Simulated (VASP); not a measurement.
# CsI (Pm-3m) in VASP: further runs

CsI is run at these levels: PBEsol; tasks: elastic constants.

Everything below comes from runs of VASP 6.6.1. Logs are shortened: lines on timing, memory, paths and dates and some standing lists are left out, and cuts for length are marked.

## 1. The cell of the first run

The structure is cubic, space group Pm-3m (No. 221). Conventional cell: a = 3.935 Å, b = 3.935 Å, c = 3.935 Å, α = 90.00°, β = 90.00°, γ = 90.00°. Cs (site symmetry m-3m) has 8 I at 3.41 Å and 6 Cs at 3.94 Å within 4.5 Å. I (site symmetry m-3m) has 8 Cs at 3.41 Å and 6 I at 3.94 Å within 4.5 Å.

## 2. Elastic constants, PBEsol

File INCAR:

```
SYSTEM = CsI
PREC     = Accurate       ! precision mode
ENCUT    = 500            ! plane-wave cutoff, eV
EDIFF    = 1E-8           ! SCF threshold, eV
ISMEAR   = 0              ! smearing method
SIGMA    = 0.01           ! smearing width, eV
LREAL    = .FALSE.        ! projectors in reciprocal space
LASPH    = .TRUE.         ! aspherical terms in the spheres
NELM     = 120            ! most SCF steps
ALGO     = Normal         ! electronic algorithm
ISIF     = 3              ! what is computed and relaxed
LWAVE    = .FALSE.        ! write WAVECAR
LCHARG   = .TRUE.         ! write CHGCAR
GGA      = PS             ! functional
IBRION   = 6              ! ionic algorithm
NFREE    = 2            
POTIM    = 0.015          ! step
NSW      = 1              ! ionic steps
GGA_COMPAT= .FALSE.
```

File KPOINTS:

```
Automatic mesh
0
G
  6 6 6
  0 0 0
```

File POSCAR:

```
CsI
1.0
    3.9350957935      0.0000000000      0.0000000000
    0.0000000000      3.9350957935      0.0000000000
    0.0000000000      0.0000000000      3.9350957935
Cs I
1 1
Direct
    0.0000000000      0.0000000000      0.0000000000
    0.5000000000      0.5000000000      0.5000000000
```

Potentials or basis: VASP PAW PBE potentials, release 64 (Cs_sv, I).

Command:

```
$ cat potpaw_PBE.64/Cs_sv/POTCAR potpaw_PBE.64/I/POTCAR > POTCAR
$ mpirun -np 1 vasp_std > vasp.out
```

OUTCAR:

```text
SYSTEM = CsI
   PREC = Accurate
   ENCUT = 500
   EDIFF = 1E-8
   ISMEAR = 0
   LREAL = .FALSE.
   LASPH = .TRUE.
   NELM = 120
   ISIF = 3
   GGA = PS
   IBRION = 6
   NFREE = 2
   POTIM = 0.015
   NSW = 1

 ion  position               nearest neighbor table
   1  0.000  0.000  0.000-
   2  0.500  0.500  0.500-

  LATTYP: Found a simple cubic cell.
 ALAT       =     3.9350957935

  Lattice vectors:

 A1 = (   3.9350957935,   0.0000000000,   0.0000000000)
 A2 = (   0.0000000000,   3.9350957935,   0.0000000000)
 A3 = (   0.0000000000,   0.0000000000,   3.9350957935)

Analysis of symmetry for initial positions (statically):
=====================================================================
 Subroutine PRICEL returns:
 Original cell was already a primitive cell.

 Routine SETGRP: Setting up the symmetry group for a
 simple cubic supercell.

 Subroutine GETGRP returns: Found 48 space group operations
 (whereof 48 operations were pure point group operations)
 out of a pool of 48 trial point group operations.

The static configuration has the point symmetry O_h .

Analysis of symmetry for dynamics (positions and initial velocities):
=====================================================================
 Subroutine PRICEL returns:
 Original cell was already a primitive cell.

 Routine SETGRP: Setting up the symmetry group for a
 simple cubic supercell.

 Subroutine GETGRP returns: Found 48 space group operations
 (whereof 48 operations were pure point group operations)
 out of a pool of 48 trial point group operations.

The dynamic configuration has the point symmetry O_h .

 Subroutine INISYM returns: Found 48 space group operations
 (whereof 48 operations are pure point group operations),
 and found     1 'primitive' translations

----------------------------------------------------------------------------------------

                                     Primitive cell

  volume of cell :      60.9349

  direct lattice vectors                    reciprocal lattice vectors
     3.935095793  0.000000000  0.000000000     0.254123420  0.000000000  0.000000000
     0.000000000  3.935095793  0.000000000     0.000000000  0.254123420  0.000000000
     0.000000000  0.000000000  3.935095793     0.000000000  0.000000000  0.254123420

  length of vectors
     3.935095793  3.935095793  3.935095793     0.254123420  0.254123420  0.254123420

  position of ions in fractional coordinates (direct lattice)
     0.000000000  0.000000000  0.000000000
     0.500000000  0.500000000  0.500000000

  ion indices of the primitive-cell ions
   primitive index   ion index
                 1           1
                 2           2

----------------------------------------------------------------------------------------

 KPOINTS: Automatic mesh

Automatic generation of k-mesh.
 Grid dimensions read from file:
 generate k-points for:    6    6    6

 Generating k-lattice:

  Cartesian coordinates                     Fractional coordinates (reciprocal lattice)
     0.042353903  0.000000000  0.000000000     0.166666667  0.000000000  0.000000000
     0.000000000  0.042353903  0.000000000     0.000000000  0.166666667  0.000000000
     0.000000000  0.000000000  0.042353903     0.000000000  0.000000000  0.166666667

  Length of vectors
     0.042353903  0.042353903  0.042353903

  Shift w.r.t. Gamma in fractional coordinates (k-lattice)
     0.000000000  0.000000000  0.000000000

 Subroutine IBZKPT returns following result:
 ===========================================

 Found     20 irreducible k-points:

[... 203 lines left out ...]
 k-point     1 :       0.0000    0.0000    0.0000
  band No.  band energies     occupation
      1     -16.2572      2.00000
      2      -7.4936      2.00000
      3      -2.8593      2.00000
      4      -2.7769      2.00000
      5      -2.7769      2.00000
      6       4.2298      2.00000
      7       4.3179      2.00000
      8       4.3179      2.00000
      9       6.9602      0.00000
     10       7.0250      0.00000
     11       9.9667      0.00000
     12      12.5498      0.00000
[... 331 lines left out ...]
 k-point    24 :      -0.5000    0.0000    0.1667
  band No.  band energies     occupation
      1     -16.0440      2.00000
      2      -7.7764      2.00000
      3      -3.0350      2.00000
      4      -3.0092      2.00000
      5      -2.4058      2.00000
      6       1.7454      2.00000
      7       3.2390      2.00000
      8       3.6326      2.00000
      9       8.8458      0.00000
     10      10.5719      0.00000
     11      11.8131      0.00000
     12      11.9329      0.00000

 [... further k-points ...]

[... ionic steps 4 to 14 ...]

--------------------------------------- Ionic step       15  -------------------------------------------

 number of electron      15.9999996 magnetization

------------------------ aborting loop because EDIFF is reached ----------------------------------------
[... 67 lines left out ...]
--------------------------------------- Ionic step       17  -------------------------------------------

 number of electron      15.9999995 magnetization

 Free energy of the ion-electron system (eV)
  ---------------------------------------------------
  ext. energy  EPLUGINS =         0.00000000
  ---------------------------------------------------
  free energy    TOTEN  =        -4.79415612 eV

  energy without entropy =       -4.79415612  energy(sigma->0) =       -4.79415612

 E-fermi :   4.5063     XC(G=0): -10.0219

 val. band max:        4.4599937483   @ k =   0.0000   0.0000   0.0000
 cond. band min:       7.0837400682   @ k =   0.0000   0.0000   0.0000
 fundamental gap:      2.6237463199
 Fermi energy:         4.5062707695

 k-point     1 :       0.0000    0.0000    0.0000
  band No.  band energies     occupation
      1     -16.1302      2.00000
      2      -7.3789      2.00000
      3      -2.6674      2.00000
      4      -2.6674      2.00000
      5      -2.6671      2.00000
      6       4.4588      2.00000
      7       4.4600      2.00000
      8       4.4600      2.00000
      9       7.0837      0.00000
     10       7.0855      0.00000
     11      10.2294      0.00000
     12      12.7846      0.00000
[... 331 lines left out ...]
 k-point    24 :       0.0000    0.1667    0.1667
  band No.  band energies     occupation
      1     -16.0417      2.00000
      2      -7.5220      2.00000
      3      -3.0641      2.00000
      4      -2.5131      2.00000
      5      -2.3565      2.00000
      6       2.9659      2.00000
      7       3.9719      2.00000
      8       4.1220      2.00000
      9       7.9685      0.00000
     10       8.8129      0.00000
     11      10.8545      0.00000
     12      11.7192      0.00000

 [... further k-points ...]
[... 5 lines left out ...]
  --------------------------------------------------------------------------------------
  -------------------------------------------------------------------------------------
  Total        5.8389219      5.8412331      5.8412331     -0.0000000     -0.0000000      0.0000000
  in kB      153.5243691    153.5851383    153.5851383     -0.0000000     -0.0000000      0.0000000
  external PRESSURE =     153.5648819 kB  Pullay stress =       0.0000000 kB
[... 17 lines left out ...]
  FREE ENERGIE OF THE ION-ELECTRON SYSTEM (eV)
  ---------------------------------------------------
  free  energy   TOTEN  =        -4.7941561179 eV

  energy  without entropy=       -4.7941561179  energy(sigma->0) =       -4.79415612

 INTERNAL STRAIN TENSORS FROM STRAINED CELLS
 ============================================

 INTERNAL STRAIN TENSOR FOR ION    1 for displacements in x,y,z  (eV/Angst):
          X           Y           Z          XY          YZ          ZX
  --------------------------------------------------------------------------------
  x     0.00000     0.00000     0.00000     0.00000     0.00000    -0.00000
  y     0.00000     0.00000     0.00000     0.00000     0.00000     0.00000
  z     0.00000     0.00000     0.00000     0.00000     0.00000     0.00000

 INTERNAL STRAIN TENSORS FROM DISPLACED ATOMS
 ============================================

 INTERNAL STRAIN TENSOR FOR ION    1 for displacements in x,y,z  (eV/Angst):
          X           Y           Z          XY          YZ          ZX
  --------------------------------------------------------------------------------
  x     0.00000     0.00000     0.00000     0.00000     0.00000     0.00000
  y     0.00000     0.00000     0.00000     0.00000     0.00000     0.00000
  z     0.00000     0.00000     0.00000     0.00000     0.00000     0.00000

 INTERNAL STRAIN TENSOR FOR ION    2 for displacements in x,y,z  (eV/Angst):
          X           Y           Z          XY          YZ          ZX
  --------------------------------------------------------------------------------
  x     0.00000     0.00000     0.00000     0.00000     0.00000     0.00000
  y     0.00000     0.00000     0.00000     0.00000     0.00000     0.00000
  z     0.00000     0.00000     0.00000     0.00000     0.00000     0.00000

 Eigenvectors and eigenvalues of the dynamical matrix
 ----------------------------------------------------

   1 f  =    4.225751 THz    26.551178 2PiTHz  140.955888 cm-1    17.476295 meV
             X         Y         Z           dx          dy          dz
      0.000000  0.000000  0.000000    -0.000000   -0.698614    0.000000
      1.967548  1.967548  1.967548    -0.000000    0.715499    0.000000
[... 21 lines left out ...]
   6 f/i=    0.001685 THz     0.010590 2PiTHz    0.056219 cm-1     0.006970 meV
             X         Y         Z           dx          dy          dz
      0.000000  0.000000  0.000000     0.000000   -0.000000   -0.715499
      1.967548  1.967548  1.967548    -0.000000    0.000000   -0.698614

--------------------------------------------------------------------------------------------------------

 ELASTIC MODULI CONTR FROM IONIC RELAXATION (kBar)
 Direction    XX          YY          ZZ          XY          YZ          ZX
 --------------------------------------------------------------------------------
 XX           0.0000      0.0000      0.0000      0.0000      0.0000      0.0000
 YY           0.0000      0.0000      0.0000      0.0000      0.0000      0.0000
 ZZ           0.0000      0.0000      0.0000      0.0000      0.0000      0.0000
 XY           0.0000      0.0000      0.0000      0.0000      0.0000      0.0000
 YZ           0.0000      0.0000      0.0000      0.0000      0.0000      0.0000
 ZX           0.0000      0.0000      0.0000      0.0000      0.0000      0.0000
 --------------------------------------------------------------------------------

 TOTAL ELASTIC MODULI (kBar)
 Direction    XX          YY          ZZ          XY          YZ          ZX
 --------------------------------------------------------------------------------
 XX         758.4402    536.0233    536.0233     -0.0000      0.0000      0.0000
 YY         536.0233    758.4402    536.0233     -0.0000     -0.0000     -0.0000
 ZZ         536.0233    536.0233    758.4402      0.0000      0.0000      0.0000
 XY          -0.0000     -0.0000      0.0000    559.5124      0.0000      0.0000
 YZ           0.0000     -0.0000      0.0000      0.0000    559.5124      0.0000
 ZX           0.0000     -0.0000      0.0000      0.0000      0.0000    559.5124
 --------------------------------------------------------------------------------
```

Run time: 8.3 min. Hardware: 1 thread of AMD EPYC 7R13, shared host; peak memory 0.22 GiB.

What came out:

```yaml
Elastic_constants_C11_C12_C44: 91, 69, 56 GPa
Voigt_bulk_modulus: 76 GPa
Highest_phonon_frequency_at_Γ_LO-TO_splitting_left_out: 141 cm⁻¹
```

Phonon frequencies in cm⁻¹ (negative: imaginary):
```
              q point        frequencies
(0.000, 0.000, 0.000)  0 0 0 141 141 141
```

Elastic tensor in Voigt notation (GPa, in the Cartesian axes of the cell as first typed):
```
91 69 69  0  0  0
69 91 69  0  0  0
69 69 91  0  0  0
 0  0  0 56  0  0
 0  0  0  0 56  0
 0  0  0  0  0 56
```

Clamped-ion elastic tensor (GPa):
```
91 69 69  0  0  0
69 91 69  0  0  0
69 69 91  0  0  0
 0  0  0 56  0  0
 0  0  0  0 56  0
 0  0  0  0  0 56
```

On the elastic constants: the cell is under a pressure of 15.4 GPa, the mean of the first three numbers on the first "in kB" line of OUTCAR. That line isn't among those quoted here. By the convention of its IBRION = 6 tables, VASP leaves the pressure out of the nine constants of the upper-left block (C11, C12, …, C33). The slopes of stress against strain, which give the moduli and decide stability, include it. So 15.4 GPa was added to those nine, and the others, such as C44, are unchanged. That makes C11 91 GPa in place of 76, and the Voigt bulk modulus 76 GPa in place of 61. The table in the OUTCAR excerpt is as VASP printed it.

Caveat: the cell is under stress, which shifts elastic constants; the PAW data sets were made with another functional, which shifts forces and pressure a little; spin-orbit coupling is left out, which moves the levels of the heavy elements.

## 3. Elastic constants, PBEsol

This run uses another cell than the first one, of 32.91 Å³/atom.

File INCAR:

```
SYSTEM = CsI
  ALGO = Normal
  EDIFF = 1E-8
  ENCUT = 500
  GGA = PS
  GGA_COMPAT = .False.
  IBRION = 6
  ISIF = 3
  ISMEAR = 0
  LASPH = .True.
  LCHARG = .False.
  LREAL = .False.
  LWAVE = .False.
  NELM = 120
  NFREE = 2
  NSW = 1
  POTIM = 0.015
  PREC = Accurate
  SIGMA = 0.01
```

File KPOINTS:

```
k-points
0
Gamma
  6 6 6
  0 0 0
```

File POSCAR:

```
CsI
1.0
    4.0376570641      0.0000000000      0.0000000000
    0.0000000000      4.0376570641      0.0000000000
    0.0000000000      0.0000000000      4.0376570641
Cs I
1 1
Direct
    0.0000000000      0.0000000000      0.0000000000
    0.5000000000      0.5000000000      0.5000000000
```

Potentials or basis: VASP PAW PBE potentials, release 64 (Cs_sv, I).

Command:

```
$ cat potpaw_PBE.64/Cs_sv/POTCAR potpaw_PBE.64/I/POTCAR > POTCAR
$ mpirun -np 1 vasp_std > vasp.out
```

It took 9.4 min on 1 thread of AMD EPYC 7R13, shared host; peak memory 0.23 GiB.

The run converged. Its results:

| Property | Result |
| --- | --- |
| Elastic constants C11, C12, C44 | 72, 50, 41 GPa |
| Voigt bulk modulus | 57 GPa |
| Highest phonon frequency at Γ, LO-TO splitting left out | 124 cm⁻¹ |

Phonon frequencies in cm⁻¹ (negative: imaginary):
```
              q point        frequencies
(0.000, 0.000, 0.000)  0 0 0 124 124 124
```

Elastic tensor in Voigt notation (GPa, in the Cartesian axes of the cell as first typed):
```
72 50 50  0  0  0
50 72 50  0  0  0
50 50 72  0  0  0
 0  0  0 41  0  0
 0  0  0  0 41  0
 0  0  0  0  0 41
```

Clamped-ion elastic tensor (GPa):
```
72 50 50  0  0  0
50 72 50  0  0  0
50 50 72  0  0  0
 0  0  0 41  0  0
 0  0  0  0 41  0
 0  0  0  0  0 41
```

On the elastic constants: here the cell is under a pressure of 10.2 GPa, so 10.2 GPa was added to the nine constants of the upper-left block (C11, C12, …, C33). That makes C11 72 GPa in place of 62, and the Voigt bulk modulus 57 GPa in place of 47.

Caveat: the cell is under stress, which shifts elastic constants; the PAW data sets were made with another functional, which shifts forces and pressure a little; spin-orbit coupling is left out, which moves the levels of the heavy elements.

## 4. Elastic constants, PBEsol

This run uses another cell than the first one, of 34.97 Å³/atom.

File INCAR:

```
  ALGO = Normal
  EDIFF = 1E-8
  ENCUT = 500
  GGA = PS
  GGA_COMPAT = F
  IBRION = 6
  ISIF = 3
  ISMEAR = 0
  LASPH = T
  LCHARG = T
  LREAL = F
  LWAVE = F
  NELM = 120
  NFREE = 2
  NSW = 1
  POTIM = 0.015
  PREC = Accurate
  SIGMA = 0.01
```

File KPOINTS:

```
k-points
0
Gamma
  6 6 6
```

File POSCAR:

```
CsI
1.0
    4.1201482746      0.0000000000      0.0000000000
    0.0000000000      4.1201482746      0.0000000000
    0.0000000000      0.0000000000      4.1201482746
Cs I
1 1
Direct
    0.0000000000      0.0000000000      0.0000000000
    0.5000000000      0.5000000000      0.5000000000
```

Command:

```
$ cat potpaw_PBE.64/Cs_sv/POTCAR potpaw_PBE.64/I/POTCAR > POTCAR
$ mpirun -np 1 vasp_std > vasp.out
```

It took 10 min on 1 thread of AMD EPYC 7R13, shared host; peak memory 0.23 GiB.

It converged, with:

- Elastic constants C11, C12, C44: 59, 38, 31 GPa
- Voigt bulk modulus: 45 GPa
- Highest phonon frequency at Γ, LO-TO splitting left out: 111 cm⁻¹

Phonon frequencies in cm⁻¹ (negative: imaginary):
| q point | frequencies |
| --- | --- |
| (0.000, 0.000, 0.000) | 0 0 0 111 111 111 |

Elastic tensor in Voigt notation (GPa, in the Cartesian axes of the cell as first typed):
```
59 38 38  0  0  0
38 59 38  0  0  0
38 38 59  0  0  0
 0  0  0 31  0  0
 0  0  0  0 31  0
 0  0  0  0  0 31
```

Clamped-ion elastic tensor (GPa):
```
59 38 38  0  0  0
38 59 38  0  0  0
38 38 59  0  0  0
 0  0  0 31  0  0
 0  0  0  0 31  0
 0  0  0  0  0 31
```

On the elastic constants: here the cell is under a pressure of 7.2 GPa, so 7.2 GPa was added to the nine constants of the upper-left block (C11, C12, …, C33). That makes C11 59 GPa in place of 52, and the Voigt bulk modulus 45 GPa in place of 38.

Caveat: the cell is under stress, which shifts elastic constants; the PAW data sets were made with another functional, which shifts forces and pressure a little; spin-orbit coupling is left out, which moves the levels of the heavy elements.

## 5. Elastic constants, PBEsol

This run uses another cell than the first one, of 37.88 Å³/atom.

File INCAR:

```
SYSTEM = CsI
PREC = Accurate ; ENCUT = 500
EDIFF = 1E-8 ; ISMEAR = 0
SIGMA = 0.01 ; LREAL = .FALSE.
LASPH = .TRUE. ; NELM = 120
ALGO = Normal ; ISIF = 3
LWAVE = .FALSE. ; LCHARG = .TRUE.
GGA = PS ; NBANDS = 15
IBRION = 6 ; NFREE = 2
POTIM = 0.015 ; NSW = 1
GGA_COMPAT = .FALSE.
```

File KPOINTS:

```
regular mesh
0
G
  6 6 6
  0 0 0
```

File POSCAR:

```
CsI
1.0
    4.2311867957      0.0000000000      0.0000000000
    0.0000000000      4.2311867957      0.0000000000
    0.0000000000      0.0000000000      4.2311867957
Cs I
1 1
Direct
    0.0000000000      0.0000000000      0.0000000000
    0.5000000000      0.5000000000      0.5000000000
```

Command:

```
$ cat potpaw_PBE.64/Cs_sv/POTCAR potpaw_PBE.64/I/POTCAR > POTCAR
$ mpirun -np 1 vasp_std > vasp.out
```

Wall time 15 min (1 thread of AMD EPYC 7R13, shared host); peak memory 0.26 GiB.

Results (log left out):

```
Elastic constants C11, C12, C44                         : 46, 25, 22 GPa
Voigt bulk modulus                                      : 32 GPa
Highest phonon frequency at Γ, LO-TO splitting left out : 94 cm⁻¹
```

Phonon frequencies in cm⁻¹ (negative: imaginary):
| q point | frequencies |
| --- | --- |
| (0.000, 0.000, 0.000) | 0 0 0 94 94 94 |

Elastic tensor in Voigt notation (GPa, in the Cartesian axes of the cell as first typed):
```
46 25 25  0  0  0
25 46 25  0  0  0
25 25 46  0  0  0
 0  0  0 22  0  0
 0  0  0  0 22  0
 0  0  0  0  0 22
```

Clamped-ion elastic tensor (GPa):
```
46 25 25  0  0  0
25 46 25  0  0  0
25 25 46  0  0  0
 0  0  0 22  0  0
 0  0  0  0 22  0
 0  0  0  0  0 22
```

On the elastic constants: here the cell is under a pressure of 4.1 GPa, so 4.1 GPa was added to the nine constants of the upper-left block (C11, C12, …, C33). That makes C11 46 GPa in place of 42, and the Voigt bulk modulus 32 GPa in place of 28.

Caveat: the cell is under stress, which shifts elastic constants; the PAW data sets were made with another functional, which shifts forces and pressure a little; spin-orbit coupling is left out, which moves the levels of the heavy elements.
